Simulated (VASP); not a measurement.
# Al in VASP: single point with LDA

Aim: the single point of Al with LDA.

All numbers are computed with VASP 6.6.1; they aren't measurements. Logs are shortened: lines on timing, memory, paths and dates and some standing lists are left out, and cuts for length are marked.

**1. The cell of the first run**

The cell holds a slab with vacuum, 4 atoms: a = 2.950 Å, b = 2.950 Å, c = 27.653 Å, α = 90.00°, β = 90.00°, γ = 120.00°.

**2. Single point, LDA**

INCAR reads:

```
PREC = Accurate
ENCUT = 400
EDIFF = 1E-6
ISMEAR = 1
SIGMA = 0.1
LREAL = F
LASPH = T
NELM = 120
ALGO = Normal
ISIF = 2
LWAVE = F
LCHARG = T
LDIPOL = T
IDIPOL = 3
DIPOL = 0.5 0.5 0.653
GGA = CA
LELF = T
LVHAR = T
LVACPOTAV = T
NBANDS = 14
GGA_COMPAT = F
NELMDL = -8
```

KPOINTS reads:

```
Automatic mesh
0
Gamma
  15 15 1
```

POSCAR reads:

```
Al
1.0
    2.9498908939      0.0000000286      0.0000000000
   -1.4749454717      2.5546804382      0.0000000000
    0.0000000000      0.0000000000     27.6534797801
Al
4
Direct
    0.3333333333      0.6666666667      0.5328723770
    1.0000000000      0.0000000000      0.6124719803
    0.6666666667      0.3333333333      0.6933246597
    0.3333333333      0.6666666667      0.7751022073
```

Potentials or basis: VASP PAW LDA potentials, release 64 (Al).

The run is started by

```sh
> cat potpaw_LDA.64/Al/POTCAR > POTCAR
> mpirun -np 1 vasp_std > vasp.out
```

OUTCAR:

```text
PREC = Accurate
   ENCUT = 400
   EDIFF = 1E-6
   ISMEAR = 1
   LREAL = F
   LASPH = T
   NELM = 120
   ISIF = 2
   GGA = CA
   NELMDL = -8

 ion  position               nearest neighbor table
   1  0.333  0.667  0.533-   2 2.78   2 2.78   2 2.78
   2  0.000  0.000  0.612-   1 2.78   1 2.78   1 2.78   3 2.81   3 2.81   3 2.81
   3  0.667  0.333  0.693-   2 2.81   2 2.81   2 2.81   4 2.83   4 2.83   4 2.83
   4  0.333  0.667  0.775-   3 2.83   3 2.83   3 2.83

  LATTYP: Found a hexagonal cell.
 ALAT       =     2.9498908939
 C/A-ratio  =     9.3744076560

  Lattice vectors:

 A1 = (   2.9498908939,   0.0000000286,   0.0000000000)
 A2 = (  -1.4749454717,   2.5546804382,   0.0000000000)
 A3 = (   0.0000000000,   0.0000000000,  27.6534797801)

Analysis of symmetry for initial positions (statically):
=====================================================================
 Subroutine PRICEL returns:
 Original cell was already a primitive cell.

 Routine SETGRP: Setting up the symmetry group for a
 hexagonal supercell.

 Subroutine GETGRP returns: Found  6 space group operations
 (whereof  6 operations were pure point group operations)
 out of a pool of 24 trial point group operations.

The static configuration has the point symmetry C_3v.

Analysis of symmetry for dynamics (positions and initial velocities):
=====================================================================
 Subroutine PRICEL returns:
 Original cell was already a primitive cell.

 Routine SETGRP: Setting up the symmetry group for a
 hexagonal supercell.

 Subroutine GETGRP returns: Found  6 space group operations
 (whereof  6 operations were pure point group operations)
 out of a pool of 24 trial point group operations.

The dynamic configuration has the point symmetry C_3v.

 Subroutine INISYM returns: Found  6 space group operations
 (whereof  6 operations are pure point group operations),
 and found     1 'primitive' translations

----------------------------------------------------------------------------------------

                                     Primitive cell

  volume of cell :     208.3974

  direct lattice vectors                    reciprocal lattice vectors
     2.949890894  0.000000029  0.000000000     0.338995587  0.195719198  0.000000000
    -1.474945472  2.554680438  0.000000000    -0.000000004  0.391438389  0.000000000
     0.000000000  0.000000000 27.653479780     0.000000000  0.000000000  0.036161814

  length of vectors
     2.949890894  2.949890894 27.653479780     0.391438389  0.391438389  0.036161814

  position of ions in fractional coordinates (direct lattice)
     0.333333333  0.666666667  0.532872377
     0.000000000  0.000000000  0.612471980
     0.666666667  0.333333333  0.693324660
     0.333333333  0.666666667  0.775102207

  ion indices of the primitive-cell ions
   primitive index   ion index
                 1           1
                 2           2
                 3           3
                 4           4

----------------------------------------------------------------------------------------

 KPOINTS: Automatic mesh

Automatic generation of k-mesh.
 Grid dimensions read from file:
 generate k-points for:   15   15    1

 Generating k-lattice:

  Cartesian coordinates                     Fractional coordinates (reciprocal lattice)
     0.022599706  0.013047947  0.000000000     0.066666667  0.000000000  0.000000000
    -0.000000000  0.026095893  0.000000000     0.000000000  0.066666667  0.000000000
     0.000000000  0.000000000  0.036161814     0.000000000  0.000000000  1.000000000

  Length of vectors
     0.026095893  0.026095893  0.036161814

  Shift w.r.t. Gamma in fractional coordinates (k-lattice)
     0.000000000  0.000000000  0.000000000

 Subroutine IBZKPT returns following result:
 ===========================================

 Found     27 irreducible k-points:

 Following reciprocal coordinates:
            Coordinates               Weight
  0.000000  0.000000  0.000000      1.000000
  0.066667  0.000000  0.000000      6.000000
  0.133333  0.000000  0.000000      6.000000
  0.200000  0.000000  0.000000      6.000000
  0.266667  0.000000  0.000000      6.000000
  0.333333  0.000000  0.000000      6.000000
[... 16 lines left out ...]
  0.333333  0.200000  0.000000     12.000000
  0.400000  0.200000  0.000000      6.000000
 [... further k-points ...]
   k-points           NKPTS =     27   k-points in BZ     NKDIM =     27   number of bands    NBANDS=     14
   number of dos      NEDOS =    301   number of ions     NIONS =      4
   total plane-waves  NPLWV =  72000
   dimension x,y,z NGX =    20 NGY =   20 NGZ =  180
   dimension x,y,z NGXF=    40 NGYF=   40 NGZF=  360
   ions per type =               4
   NGX,Y,Z   is equivalent  to a cutoff of  11.27, 11.27, 10.82 a.u.
   NGXF,Y,Z  is equivalent  to a cutoff of  22.54, 22.54, 21.64 a.u.
 SYSTEM =  unknown system
   PREC   = accura    normal or accurate (medium, high low for compatibility)
   ISTART =      0    job   : 0-new  1-cont  2-samecut
   ICHARG =      2    charge: 1-file 2-atom 10-const
   ISPIN  =      1    spin polarized calculation?
   LNONCOLLINEAR =      F non collinear calculations
   LSORBIT =      F    spin-orbit coupling
   LASPH  =      T    aspherical Exc in radial PAW
   ENCUT  =  400.0 eV  29.40 Ry    5.42 a.u.   4.81  4.81 45.10*2*pi/ulx,y,z
   NELM   =    120;   NELMIN=  2; NELMDL= -8     # of ELM steps
   EDIFF  = 0.1E-05   stopping-criterion for ELM
   LREAL  =      F    real-space projection
   EDIFFG = 0.1E-04   stopping-criterion for IOM
   NSW    =      0    number of steps for IOM
   IBRION =     -1    ionic relax: 0-MD 1-quasi-New 2-CG
   NFREE  =      0    steps in history (QN), initial steepest desc. (CG)
   ISIF   =      2    stress and relaxation
   ISYM   =      2    0-nonsym 1-usesym 2-fastsym
   POTIM  = 0.5000    time-step for ionic-motion
   TEBEG  =    0.0;   TEEND  =   0.0 temperature during run
   PSTRESS=    0.0 pullay stress
   NELECT =      12.0000    total number of electrons
   NUPDOWN=      -1.0000    fix difference up-down
   EMIN   =  10.00;   EMAX   =-10.00  energy-range for DOS
   EFERMI =   0.00;   METHOD = LEGACY
   ISMEAR =     1;   SIGMA  =   0.10  broadening in eV -4-tet -1-fermi 0-gaus
   EFERMI_NEDOS =   21; number of points for ismear=-14 and -15
   IALGO  =     38    algorithm
   IMIX   =      4    mixing-type and parameters
     AMIX     =   0.40;   BMIX     =  1.00
     AMIX_MAG =   1.60;   BMIX_MAG =  1.00
  volume/ion in A,a.u.               =      52.10       351.58
  Fermi-wavevector in a.u.,A,eV,Ry     =   0.632176  1.194639  5.437516  0.399646
  Thomas-Fermi vector in A             =   1.695402
   LORBIT       =      0    0 simple, 1 ext, 2 COOP (PROOUT), +10 PAW based schemes
   GGA     = CA    functional components
   LHFCALC =     F    Hartree Fock is set to
   AEXX    =    0.0000 exact exchange contribution
   IVDW    =     0    specifies the selected vdW correction
   LEPSILON=     F    determine dielectric tensor
   LRPA    =     F    only Hartree local field effects (RPA)
 non-spin polarized calculation
 Methfessel and Paxton  Order N= 1 SIGMA  =   0.10
  energy-cutoff  :      400.00
  volume of cell :      208.40
 maximum number of plane-waves:      3815
 NGX is ok and might be reduce to    20

 dipolmoment           0.000000      0.000000      0.047560 electrons x Angstroem

 number of electron      12.0000000 magnetization

 dipolmoment           0.000000      0.000000     -0.001307 electrons x Angstroem

 Free energy of the ion-electron system (eV)
  ---------------------------------------------------
  ext. energy  EPLUGINS =         0.00000000
  ---------------------------------------------------
  free energy    TOTEN  =       -15.68746667 eV

  energy without entropy =      -15.68836849  energy(sigma->0) =      -15.68776728

 E-fermi :  -0.2950     XC(G=0):  -4.0116

 val. band max:       -0.3494848801   @ k =   0.3333   0.2000   0.0000
 cond. band min:      -0.2874267896   @ k =   0.3333   0.2000   0.0000
 fundamental gap:      0.0620580905
 Fermi energy:        -0.2950499969

 k-point     1 :       0.0000    0.0000    0.0000
  band No.  band energies     occupation
      1     -10.8775      2.00000
      2      -9.7410      2.00000
      3      -7.9576      2.00000
      4      -5.5371      2.00000
      5      -3.1736      2.00000
      6      -0.1320     -0.04332
      7       2.2765      0.00000
      8       3.5284      0.00000
      9       3.8425      0.00000
     10       4.6337      0.00000
     11       4.7227      0.00000
     12       6.2489      0.00000
     13       6.3314      0.00000
     14       8.4055      0.00000

 k-point     2 :       0.0667    0.0000    0.0000
  band No.  band energies     occupation
      1     -10.7773      2.00000
      2      -9.6414      2.00000
      3      -7.8588      2.00000
      4      -5.4383      2.00000
      5      -3.0799      2.00000
      6      -0.0383     -0.00171
      7       2.3704      0.00000
      8       3.6268      0.00000
      9       3.9437      0.00000
     10       4.7293      0.00000
     11       4.8212      0.00000
     12       6.3373      0.00000
     13       6.4174      0.00000
     14       7.5917      0.00000

 k-point     3 :       0.1333    0.0000    0.0000
  band No.  band energies     occupation
      1     -10.4769      2.00000
      2      -9.3428      2.00000
      3      -7.5628      2.00000
      4      -5.1425      2.00000
      5      -2.7993      2.00000
      6       0.2396     -0.00000
      7       2.6423      0.00000
      8       3.9135      0.00000
      9       4.2431      0.00000
     10       4.9424      0.00000
     11       5.0945      0.00000
     12       5.4219      0.00000
     13       6.2260      0.00000
     14       6.6416      0.00000

 k-point     4 :       0.2000    0.0000    0.0000
  band No.  band energies     occupation
      1      -9.9777      2.00000
      2      -8.8467      2.00000
      3      -7.0710      2.00000
      4      -4.6520      2.00000
      5      -2.3334      2.00000
      6       0.6819     -0.00000
      7       2.7536      0.00000
      8       3.3964      0.00000
      9       4.0399      0.00000
     10       4.4557      0.00000
     11       4.7618      0.00000
     12       5.4867      0.00000
     13       5.6381      0.00000
     14       5.7559      0.00000

 k-point     5 :       0.2667    0.0000    0.0000
  band No.  band energies     occupation
      1      -9.2817      2.00000
      2      -8.1552      2.00000
      3      -6.3858      2.00000
      4      -3.9712      2.00000
      5      -1.6904      2.00000
      6       0.6750     -0.00000
      7       1.4484     -0.00000
      8       2.0445      0.00000
      9       3.4926      0.00000
     10       3.9842      0.00000
     11       5.1299      0.00000
[... 276 lines left out ...]
 k-point    22 :       0.2667    0.2000    0.0000
  band No.  band energies     occupation
      1      -7.2136      2.00000
      2      -6.1017      2.00000
      3      -4.3583      2.00000
      4      -2.0352      2.00000
      5      -1.4336      2.00000
      6      -0.3676      1.93664
      7      -0.1266     -0.03841
      8       0.4096     -0.00000
      9       1.0238     -0.00000
     10       1.4899     -0.00000
     11       2.8295      0.00000
     12       3.3866      0.00000
     13       4.0013      0.00000
     14       5.2262      0.00000

 k-point    23 :       0.3333    0.2000    0.0000
  band No.  band energies     occupation
      1      -6.0454      2.00000
      2      -4.9451      2.00000
      3      -3.2600      2.00000
      4      -3.1583      2.00000
      5      -2.0682      2.00000
      6      -0.8404      2.00000
      7      -0.3495      1.78695
      8      -0.2874      0.87139
      9       0.8310     -0.00000
     10       1.5006     -0.00000
     11       2.1164      0.00000
     12       2.6466      0.00000
     13       4.2657      0.00000
     14       4.5374      0.00000

 k-point    24 :       0.4000    0.2000    0.0000
  band No.  band energies     occupation
      1      -4.7054      2.00000
      2      -4.6884      2.00000
      3      -3.6670      2.00000
      4      -3.5692      2.00000
      5      -2.0735      2.00000
      6      -1.6014      2.00000
      7      -0.4961      2.01545
      8       0.1724     -0.00000
      9       0.8328     -0.00000
     10       0.9730     -0.00000
     11       2.3287      0.00000
     12       2.7206      0.00000
     13       3.0948      0.00000
     14       4.7166      0.00000

 [... further k-points ...]

------------------------ aborting loop because EDIFF is reached ----------------------------------------

  FORCE on cell =-STRESS in cart. coord.  units (eV):
  Direction    XX          YY          ZZ          XY          YZ          ZX
  --------------------------------------------------------------------------------------
  -------------------------------------------------------------------------------------
  Total       -3.2496999     -3.2496999     -0.5979898     -0.0000000      0.0000000     -0.0000000
  in kB      -24.9839733    -24.9839733     -4.5973973     -0.0000000      0.0000000     -0.0000000
  external PRESSURE =     -18.1884480 kB  Pullay stress =       0.0000000 kB

 VOLUME and BASIS-vectors are now :
 -----------------------------------------------------------------------------
  energy-cutoff  :      400.00
  volume of cell :      208.40
      direct lattice vectors                 reciprocal lattice vectors
     2.949890894  0.000000029  0.000000000     0.338995587  0.195719198  0.000000000
    -1.474945472  2.554680438  0.000000000    -0.000000004  0.391438389  0.000000000
     0.000000000  0.000000000 27.653479780     0.000000000  0.000000000  0.036161814

 POSITION                                       TOTAL-FORCE (eV/Angst)
 -----------------------------------------------------------------------------------
     -0.00000      1.70312     14.73578        -0.000000      0.000000     -0.037710
      0.00000      0.00000     16.93698         0.000000      0.000000      0.190900
      1.47495      0.85156     19.17284        -0.000000     -0.000000     -0.006428
     -0.00000      1.70312     21.43427         0.000000      0.000000     -0.146763
 -----------------------------------------------------------------------------------
    total drift:                               -0.000000      0.000000     -0.000020

  FREE ENERGIE OF THE ION-ELECTRON SYSTEM (eV)
  ---------------------------------------------------
  free  energy   TOTEN  =       -15.6874666708 eV

  energy  without entropy=      -15.6883684853  energy(sigma->0) =      -15.68776728

 vacuum level on the upper side and lower side of the slab         3.809         3.840
```

It took 2 min on 1 thread of Intel Xeon 8481C, shared host; peak memory 0.21 GiB.

What came out:

```
Free energy            : -15.6875 eV
Largest force          : 0.191 eV/Å
Band gap on the k mesh : zero (bands 6 and 7 overlap by 1.96 eV)
```

Forces on the atoms (eV/Å):
```
Al   0.000  0.000 -0.038
Al   0.000  0.000  0.191
Al   0.000  0.000 -0.006
Al   0.000  0.000 -0.147
```

The gap in the log of VASP goes by the Fermi energy; the results here count the filled bands.